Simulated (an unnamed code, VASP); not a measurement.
HfC in VASP and in the unnamed code

```xyz
4
Lattice="3.6432 -3.6432 0.0000 3.6432 3.6432 0.0000 0.0000 0.0000 5.1523" Properties=species:S:1:pos:R:3 pbc="T T T"
Hf    3.6432    0.0000    0.0000
Hf    0.0000    0.0000    0.0000
C     3.6432   -1.8216    3.8642
C     3.6432    1.8216    1.2881
```

Change from the starting cell: ordered vacancies on the cation sites of cuprite (Cmme, No. 67).

Alike in both runs: task relaxation of cell and atoms; functional PBE; k mesh 4 × 4 × 4; occupations gaussian, width 0.1 eV; no spin polarisation.

|  | VASP | unnamed code |
| --- | --- | --- |
| version | VASP 6.6.1 | unnamed code |
| potentials or method | VASP PAW PBE potentials, release 64 (Hf_pv, C), cutoff 600 eV | scalar-relativistic, plane waves, PAW |
| valence electrons in the cell | 28 | 60 |

VASP gave:

| Quantity | Value |
| --- | --- |
| gap on the k mesh at the Fermi level, each at its own relaxed structure (eV) | none |
| relaxed volume (Å³/atom) | 18.61 |
| relaxed length of the cell vector where the two differ most in proportion (Å) | 4.917 |

**Question.** Estimate the unnamed code's values.

**Answer.** gap on the k mesh at the Fermi level, each at its own relaxed structure (eV): none; relaxed volume (Å³/atom): 16.55; relaxed length of the cell vector where the two differ most in proportion (Å): 4.566.

A gap of «none» marks a metal or a gap that the smearing closes. One of these differences is far larger than is usual between the two programs; its cause wasn't traced. VASP's potentials hold 28 valence electrons a cell and the unnamed code's 60, so a difference there can come from the potentials and not from the codes.

Spin-orbit coupling is off throughout. Noted on VASP's run: the volume moved by over 15 %.

Cost of the runs:

|  | VASP | unnamed code |
| --- | --- | --- |
| wall time | not given | 90 s |
| run on | 1 core | 1 thread |
| processor | Intel Xeon Platinum 8259CL (Skylake/Cascade Lake) | Arm Neoverse V2 |
| launch command | `mpirun -np 1 vasp_std > vasp.out` | `dft run input.yaml --threads 1 --pin off --max-ram 2048MiB --backend cpu --events-out ev --progress --plain --runs-dir out` |

Each time is that of a single run on a shared host, so it is rough. The unnamed code's time covers its whole relaxation, of 16 steps. The unnamed code was a development build. These times show the scale of the cost.
